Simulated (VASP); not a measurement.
# WC (Cmmm) in VASP: notebook

WC is run at these levels: PBE; tasks: single point.

All numbers are computed with VASP 6.6.1; they aren't measurements. Logs are shortened: lines on timing, memory, paths and dates and some standing lists are left out, and cuts for length are marked.

## Step 1: The cell of the first run

Symmetry: Cmmm, No. 65, orthorhombic system. The conventional cell has a = 3.281 Å, b = 4.236 Å, c = 4.309 Å, α = 90.00°, β = 90.00°, γ = 90.00°. Within 3.5 Å of W (site symmetry mmm) lie 6 W at 2.68 to 3.28 Å and 8 C at 2.71 to 3.02 Å. C (site symmetry mmm) has 6 C at 2.68 to 3.28 Å and 8 W at 2.71 to 3.02 Å within 3.5 Å.

## Step 2: Single point, PBE

The input, INCAR:

```
PREC = Accurate ; ENCUT = 600
EDIFF = 1E-6 ; ISMEAR = 0
SIGMA = 0.014 ; LREAL = F
LASPH = T ; NELM = 120
ALGO = Normal ; ISIF = 2
LWAVE = F ; LCHARG = F
GGA = PE ; NBANDS = 16
GGA_COMPAT = F
```

The input, KPOINTS:

```
Automatic mesh
0
Gamma
  10 10 6
```

The input, POSCAR:

```
WC
1.0
    1.6403461100     -2.1180379000      0.0000000000
    1.6403461100      2.1180379000      0.0000000000
    0.0000000000      0.0000000000      4.3094211000
W C
1 1
Direct
    0.5000000000      0.5000000000      0.5000000000
    0.0000000000      0.0000000000      0.0000000000
```

Potentials or basis: VASP PAW PBE potentials, release 64 (W_sv, C).

Command:

```sh
$ cat potpaw_PBE.64/W_sv/POTCAR potpaw_PBE.64/C/POTCAR > POTCAR
$ mpirun -np 1 vasp_std > vasp.out
```

OUTCAR:

```text
PREC = Accurate
   ENCUT = 600
   EDIFF = 1E-6
   ISMEAR = 0
   LREAL = F
   LASPH = T
   NELM = 120
   ISIF = 2
   GGA = PE

 ion  position               nearest neighbor table
   1  0.500  0.500  0.500-   2 2.71   2 2.71   2 2.71   2 2.71
   2  0.000  0.000  0.000-   1 2.71   1 2.71   1 2.71   1 2.71

  LATTYP: Found a base centered orthorhombic cell.
 ALAT       =     3.2806922200
 B/A-ratio  =     1.2912140231
 C/A-ratio  =     1.3135706769

  Lattice vectors:

 A1 = (   1.6403461100,  -2.1180379000,   0.0000000000)
 A2 = (   1.6403461100,   2.1180379000,   0.0000000000)
 A3 = (   0.0000000000,   0.0000000000,   4.3094211000)

Analysis of symmetry for initial positions (statically):
=====================================================================
 Subroutine PRICEL returns:
 Original cell was already a primitive cell.

 Routine SETGRP: Setting up the symmetry group for a
 base centered orthorhombic supercell.

 Subroutine GETGRP returns: Found  8 space group operations
 (whereof  8 operations were pure point group operations)
 out of a pool of  8 trial point group operations.

The static configuration has the point symmetry D_2h.

Analysis of symmetry for dynamics (positions and initial velocities):
=====================================================================
 Subroutine PRICEL returns:
 Original cell was already a primitive cell.

 Routine SETGRP: Setting up the symmetry group for a
 base centered orthorhombic supercell.

 Subroutine GETGRP returns: Found  8 space group operations
 (whereof  8 operations were pure point group operations)
 out of a pool of  8 trial point group operations.

The dynamic configuration has the point symmetry D_2h.

 Subroutine INISYM returns: Found  8 space group operations
 (whereof  8 operations are pure point group operations),
 and found     1 'primitive' translations

----------------------------------------------------------------------------------------

                                     Primitive cell

  volume of cell :      29.9446

  direct lattice vectors                    reciprocal lattice vectors
     1.640346110 -2.118037900  0.000000000     0.304813720 -0.236067542  0.000000000
     1.640346110  2.118037900  0.000000000     0.304813720  0.236067542  0.000000000
     0.000000000  0.000000000  4.309421100     0.000000000  0.000000000  0.232049729

  length of vectors
     2.678958735  2.678958735  4.309421100     0.385537661  0.385537661  0.232049729

  position of ions in fractional coordinates (direct lattice)
     0.500000000  0.500000000  0.500000000
     0.000000000  0.000000000  0.000000000

  ion indices of the primitive-cell ions
   primitive index   ion index
                 1           1
                 2           2

----------------------------------------------------------------------------------------

 KPOINTS: Automatic mesh

Automatic generation of k-mesh.
 Grid dimensions read from file:
 generate k-points for:   10   10    6

 Generating k-lattice:

  Cartesian coordinates                     Fractional coordinates (reciprocal lattice)
     0.030481372 -0.023606754  0.000000000     0.100000000  0.000000000  0.000000000
     0.030481372  0.023606754  0.000000000     0.000000000  0.100000000  0.000000000
     0.000000000  0.000000000  0.038674955     0.000000000  0.000000000  0.166666667

  Length of vectors
     0.038553766  0.038553766  0.038674955

  Shift w.r.t. Gamma in fractional coordinates (k-lattice)
     0.000000000  0.000000000  0.000000000

 Subroutine IBZKPT returns following result:
 ===========================================

 Found    124 irreducible k-points:

 Following reciprocal coordinates:
            Coordinates               Weight
  0.000000  0.000000  0.000000      1.000000
  0.100000  0.000000  0.000000      4.000000
  0.200000  0.000000  0.000000      4.000000
  0.300000  0.000000  0.000000      4.000000
  0.400000  0.000000  0.000000      4.000000
  0.500000  0.000000  0.000000      2.000000
[... 16 lines left out ...]
  0.300000  0.300000  0.000000      2.000000
  0.400000  0.300000  0.000000      4.000000
 [... further k-points ...]
   k-points           NKPTS =    124   k-points in BZ     NKDIM =    124   number of bands    NBANDS=     16
   number of dos      NEDOS =    301   number of ions     NIONS =      2
   total plane-waves  NPLWV =  20736
   dimension x,y,z NGX =    24 NGY =   24 NGZ =   36
   dimension x,y,z NGXF=    48 NGYF=   48 NGZF=   72
   ions per type =               1   1
   NGX,Y,Z   is equivalent  to a cutoff of  14.89, 14.89, 13.89 a.u.
   NGXF,Y,Z  is equivalent  to a cutoff of  29.79, 29.79, 27.78 a.u.
 SYSTEM =  unknown system
   PREC   = accura    normal or accurate (medium, high low for compatibility)
   ISTART =      0    job   : 0-new  1-cont  2-samecut
   ICHARG =      2    charge: 1-file 2-atom 10-const
   ISPIN  =      1    spin polarized calculation?
   LNONCOLLINEAR =      F non collinear calculations
   LSORBIT =      F    spin-orbit coupling
   LASPH  =      T    aspherical Exc in radial PAW
   ENCUT  =  600.0 eV  44.10 Ry    6.64 a.u.   5.35  5.35  8.61*2*pi/ulx,y,z
   NELM   =    120;   NELMIN=  2; NELMDL= -5     # of ELM steps
   EDIFF  = 0.1E-05   stopping-criterion for ELM
   LREAL  =      F    real-space projection
   EDIFFG = 0.1E-04   stopping-criterion for IOM
   NSW    =      0    number of steps for IOM
   IBRION =     -1    ionic relax: 0-MD 1-quasi-New 2-CG
   NFREE  =      0    steps in history (QN), initial steepest desc. (CG)
   ISIF   =      2    stress and relaxation
   ISYM   =      2    0-nonsym 1-usesym 2-fastsym
   POTIM  = 0.5000    time-step for ionic-motion
   TEBEG  =    0.0;   TEEND  =   0.0 temperature during run
   PSTRESS=    0.0 pullay stress
   NELECT =      18.0000    total number of electrons
   NUPDOWN=      -1.0000    fix difference up-down
   EMIN   =  10.00;   EMAX   =-10.00  energy-range for DOS
   EFERMI =   0.00;   METHOD = LEGACY
   ISMEAR =     0;   SIGMA  =   0.01  broadening in eV -4-tet -1-fermi 0-gaus
   EFERMI_NEDOS =   21; number of points for ismear=-14 and -15
   IALGO  =     38    algorithm
   IMIX   =      4    mixing-type and parameters
     AMIX     =   0.40;   BMIX     =  1.00
     AMIX_MAG =   1.60;   BMIX_MAG =  1.00
  volume/ion in A,a.u.               =      14.97       101.04
  Fermi-wavevector in a.u.,A,eV,Ry     =   1.381634  2.610909 25.972324  1.908912
  Thomas-Fermi vector in A             =   2.506400
   LORBIT       =      0    0 simple, 1 ext, 2 COOP (PROOUT), +10 PAW based schemes
   GGA     = PE    functional components
   LHFCALC =     F    Hartree Fock is set to
   AEXX    =    0.0000 exact exchange contribution
   IVDW    =     0    specifies the selected vdW correction
   LEPSILON=     F    determine dielectric tensor
   LRPA    =     F    only Hartree local field effects (RPA)
 non-spin polarized calculation
 Gauss-broadening in eV      SIGMA  =   0.01
  energy-cutoff  :      600.00
  volume of cell :       29.94
 maximum number of plane-waves:      1015
 NGX is ok and might be reduce to    24

 number of electron      17.9999998 magnetization

 Free energy of the ion-electron system (eV)
  ---------------------------------------------------
  ext. energy  EPLUGINS =         0.00000000
  ---------------------------------------------------
  free energy    TOTEN  =       -16.70001921 eV

  energy without entropy =      -16.69985296  energy(sigma->0) =      -16.69993609

 E-fermi :   7.1018     XC(G=0): -11.8809

 val. band max:        7.0995429302   @ k =  -0.3000   0.3000   0.0000
 cond. band min:       7.1129889282   @ k =  -0.1000   0.1000   0.3333
 fundamental gap:      0.0134459981
 Fermi energy:         7.1017698296

 k-point     1 :       0.0000    0.0000    0.0000
  band No.  band energies     occupation
      1     -67.7146      2.00000
      2     -32.0201      2.00000
      3     -31.3625      2.00000
      4     -31.0999      2.00000
      5      -5.2000      2.00000
      6       1.5023      2.00000
[... 8 lines left out ...]
     15      18.6846      0.00000
     16      21.8081      0.00000

 k-point     2 :       0.1000    0.0000    0.0000
  band No.  band energies     occupation
      1     -67.7069      2.00000
      2     -32.0081      2.00000
      3     -31.4209      2.00000
      4     -31.1485      2.00000
      5      -5.0018      2.00000
      6       1.8405      2.00000
[... 8 lines left out ...]
     15      18.5137      0.00000
     16      21.9525      0.00000

 k-point     3 :       0.2000    0.0000    0.0000
  band No.  band energies     occupation
      1     -67.6870      2.00000
      2     -31.9764      2.00000
      3     -31.6477      2.00000
      4     -31.1947      2.00000
      5      -4.4358      2.00000
      6       2.5037      2.00000
[... 8 lines left out ...]
     15      17.6876      0.00000
     16      21.6190      0.00000

 k-point     4 :       0.3000    0.0000    0.0000
  band No.  band energies     occupation
      1     -67.6622      2.00000
      2     -31.9648      2.00000
      3     -31.9369      2.00000
      4     -31.2019      2.00000
      5      -3.5768      2.00000
      6       2.6845      2.00000
[... 8 lines left out ...]
     15      16.2980      0.00000
     16      19.8933      0.00000

 k-point     5 :       0.4000    0.0000    0.0000
  band No.  band energies     occupation
      1     -67.6421      2.00000
      2     -32.2203      2.00000
      3     -31.9047      2.00000
      4     -31.1989      2.00000
      5      -2.5832      2.00000
      6       1.9266      2.00000
[... 8 lines left out ...]
     15      14.9041      0.00000
     16      18.0303      0.00000

 k-point     6 :       0.5000    0.0000    0.0000
  band No.  band energies     occupation
      1     -67.6344      2.00000
      2     -32.3166      2.00000
      3     -31.8924      2.00000
      4     -31.1970      2.00000
      5      -2.0068      2.00000
      6       1.2620      2.00000
[... 8 lines left out ...]
     15      14.2051      0.00000
     16      17.2356      0.00000

 k-point     7 :       0.1000    0.1000    0.0000
  band No.  band energies     occupation
      1     -67.6985      2.00000
      2     -31.9939      2.00000
      3     -31.4784      2.00000
      4     -31.2191      2.00000
      5      -4.7115      2.00000
      6       2.3595      2.00000
[... 8 lines left out ...]
     15      18.2589      0.00000
     16      21.9270      0.00000

 k-point     8 :       0.2000    0.1000    0.0000
  band No.  band energies     occupation
      1     -67.6783      2.00000
      2     -31.9614      2.00000
      3     -31.6737      2.00000
      4     -31.3043      2.00000
      5      -4.0756      2.00000
      6       3.0966      2.00000
[... 8 lines left out ...]
     15      17.4919      0.00000
     16      20.7921      0.00000

 k-point     9 :       0.3000    0.1000    0.0000
  band No.  band energies     occupation
      1     -67.6538      2.00000
      2     -31.9746      2.00000
      3     -31.9227      2.00000
      4     -31.3191      2.00000
      5      -3.1841      2.00000
      6       2.7771      2.00000
[... 8 lines left out ...]
     15      16.2483      0.00000
     16      18.9927      0.00000
[... 172 lines left out ...]
 k-point    19 :       0.5000    0.2000    0.0000
  band No.  band energies     occupation
      1     -67.6102      2.00000
      2     -32.2587      2.00000
      3     -31.8582      2.00000
      4     -31.5413      2.00000
      5      -1.7772      2.00000
      6       2.3764      2.00000
[... 8 lines left out ...]
     15      17.1408      0.00000
     16      17.1716      0.00000

 k-point    20 :      -0.4000    0.2000    0.0000
  band No.  band energies     occupation
      1     -67.6190      2.00000
      2     -32.1482      2.00000
      3     -31.8735      2.00000
      4     -31.5289      2.00000
      5      -2.5545      2.00000
      6       3.2005      2.00000
[... 8 lines left out ...]
     15      17.7838      0.00000
     16      19.4612      0.00000

 k-point    21 :      -0.3000    0.2000    0.0000
  band No.  band energies     occupation
      1     -67.6391      2.00000
      2     -31.9056      2.00000
      3     -31.8855      2.00000
      4     -31.5382      2.00000
      5      -3.4243      2.00000
      6       3.5612      2.00000
[... 8 lines left out ...]
     15      18.4019      0.00000
     16      20.7429      0.00000

 k-point    22 :      -0.2000    0.2000    0.0000
  band No.  band energies     occupation
      1     -67.6628      2.00000
      2     -31.9421      2.00000
      3     -31.5877      2.00000
      4     -31.5400      2.00000
      5      -4.0859      2.00000
      6       3.5366      2.00000
[... 8 lines left out ...]
     15      18.6404      0.00000
     16      21.6169      0.00000

 k-point    23 :       0.3000    0.3000    0.0000
  band No.  band energies     occupation
      1     -67.6117      2.00000
      2     -31.9142      2.00000
      3     -31.9001      2.00000
      4     -31.8592      2.00000
      5      -1.8172      2.00000
      6       3.3100      2.00000
[... 8 lines left out ...]
     15      17.6360      0.00000
     16      19.3543      0.00000

 k-point    24 :       0.4000    0.3000    0.0000
  band No.  band energies     occupation
      1     -67.5941      2.00000
      2     -32.1438      2.00000
      3     -31.8573      2.00000
      4     -31.8341      2.00000
      5      -1.3340      2.00000
      6       3.2629      2.00000
[... 8 lines left out ...]
     15      18.1529      0.00000
     16      18.5209      0.00000

 [... further k-points ...]

------------------------ aborting loop because EDIFF is reached ----------------------------------------

  FORCE on cell =-STRESS in cart. coord.  units (eV):
  Direction    XX          YY          ZZ          XY          YZ          ZX
  --------------------------------------------------------------------------------------
  -------------------------------------------------------------------------------------
  Total       -6.5219484     -0.3580834    -10.9761001      0.0000000      0.0000000      0.0000000
  in kB     -348.9552949    -19.1591682   -587.2736196      0.0000000      0.0000000      0.0000000
  external PRESSURE =    -318.4626942 kB  Pullay stress =       0.0000000 kB

 VOLUME and BASIS-vectors are now :
 -----------------------------------------------------------------------------
  energy-cutoff  :      600.00
  volume of cell :       29.94
      direct lattice vectors                 reciprocal lattice vectors
     1.640346110 -2.118037900  0.000000000     0.304813720 -0.236067542  0.000000000
     1.640346110  2.118037900  0.000000000     0.304813720  0.236067542  0.000000000
     0.000000000  0.000000000  4.309421100     0.000000000  0.000000000  0.232049729

 POSITION                                       TOTAL-FORCE (eV/Angst)
 -----------------------------------------------------------------------------------
      1.64035      0.00000      2.15471         0.000000      0.000000      0.000000
      0.00000      0.00000      0.00000        -0.000000      0.000000      0.000000
 -----------------------------------------------------------------------------------
    total drift:                                0.000000      0.000000     -0.000000

  FREE ENERGIE OF THE ION-ELECTRON SYSTEM (eV)
  ---------------------------------------------------
  free  energy   TOTEN  =       -16.7000192141 eV

  energy  without entropy=      -16.6998529635  energy(sigma->0) =      -16.69993609
```

Wall time 41 s (1 thread of Intel Xeon (Emerald Rapids), shared host); peak memory 0.21 GiB.

Results:

```yaml
Free_energy: -16.7000 eV
Pressure: -31.8 GPa
Band_gap_on_the_k_mesh: zero (bands 9 and 10 overlap by 4.08 eV)
```

Levels at points of the mesh, in eV from the Fermi level:
| k point | band 5 | band 6 | band 7 | band 8 | band 9 | band 10 | band 11 | band 12 | band 13 | band 14 |
| --- | --- | --- | --- | --- | --- | --- | --- | --- | --- | --- |
| (0.00, 0.00, 0.00) | -12.30 | -5.60 | -3.41 | -3.22 | 1.80 | 2.05 | 2.09 | 2.65 | 2.71 | 2.92 |
| (0.50, 0.00, 0.00) | -9.11 | -5.84 | -4.82 | -3.71 | 1.85 | 1.86 | 2.58 | 3.49 | 4.32 | 4.64 |
| (0.50, 0.50, 0.00) | -8.29 | -3.75 | -3.31 | -2.62 | -0.91 | -0.75 | -0.21 | 0.98 | 6.06 | 6.83 |
| (0.00, 0.00, 0.50) | -11.35 | -7.95 | -3.39 | -2.68 | 0.19 | 2.03 | 2.58 | 3.66 | 4.39 | 6.12 |
| (0.50, 0.00, 0.50) | -9.64 | -4.49 | -3.95 | -2.50 | -0.69 | 0.20 | 2.20 | 2.35 | 2.61 | 6.42 |
| (0.50, 0.50, 0.50) | -7.38 | -5.69 | -5.02 | -2.88 | 0.20 | 1.06 | 2.64 | 3.62 | 4.15 | 6.06 |

Caveat: the stress differs along the axes, from -59 to -2 GPa; spin-orbit coupling is left out, which moves the levels of the heavy elements.

## Step 3: Single point, PBE

The input, INCAR:

```
PREC     = Accurate       # precision mode
ENCUT    = 600            # plane-wave cutoff, eV
EDIFF    = 1E-6           # SCF threshold, eV
ISMEAR   = 0              # smearing method
SIGMA    = 0.019000000000000003 # smearing width, eV
LREAL    = F              # projectors in reciprocal space
LASPH    = T              # aspherical terms in the spheres
NELM     = 120            # most SCF steps
ALGO     = Normal         # electronic algorithm
ISIF     = 2              # what is computed and relaxed
LWAVE    = F              # write WAVECAR
LCHARG   = T              # write CHGCAR
GGA      = PE             # functional
LELF     = T              # ELF
LVHAR    = T            
NBANDS   = 16             # bands
GGA_COMPAT= F
```

The input, KPOINTS:

```
regular mesh
0
Gamma
  10 10 6
```

POSCAR is that of step 2.

Potentials or basis: VASP PAW PBE potentials, release 64 (W_sv, C).

Command:

```sh
$ cat potpaw_PBE.64/W_sv/POTCAR potpaw_PBE.64/C/POTCAR > POTCAR
$ mpirun -np 1 vasp_std > vasp.out
```

Wall time 69 s (1 thread of Intel Xeon 8481C, shared host); peak memory 0.21 GiB.

It converged, with:

| Item | Value |
| --- | --- |
| Free energy | -16.7001 eV |
| Pressure | -31.9 GPa |
| Band gap on the k mesh | zero (bands 9 and 10 overlap by 4.08 eV) |

Stress tensor (GPa, compression positive):
```
-34.93   0.00   0.00
  0.00  -1.92   0.00
  0.00   0.00 -58.72
```

Levels at points of the mesh, in eV from the Fermi level:
```csv
k point,band 6,band 7,band 8,band 9,band 10,band 11,band 12,band 13
"(0.00, 0.00, 0.00)",-5.60,-3.41,-3.22,1.80,2.06,2.09,2.65,2.71
"(0.50, 0.00, 0.00)",-5.84,-4.82,-3.70,1.85,1.87,2.58,3.49,4.33
"(0.50, 0.50, 0.00)",-3.74,-3.31,-2.62,-0.90,-0.75,-0.20,0.99,6.06
"(0.00, 0.00, 0.50)",-7.95,-3.39,-2.68,0.20,2.03,2.59,3.66,4.40
"(0.50, 0.00, 0.50)",-4.49,-3.94,-2.50,-0.68,0.21,2.20,2.35,2.61
"(0.50, 0.50, 0.50)",-5.69,-5.02,-2.88,0.20,1.06,2.64,3.62,4.15
```

Caveat: the stress differs along the axes, from -59 to -2 GPa; spin-orbit coupling is left out, which moves the levels of the heavy elements.
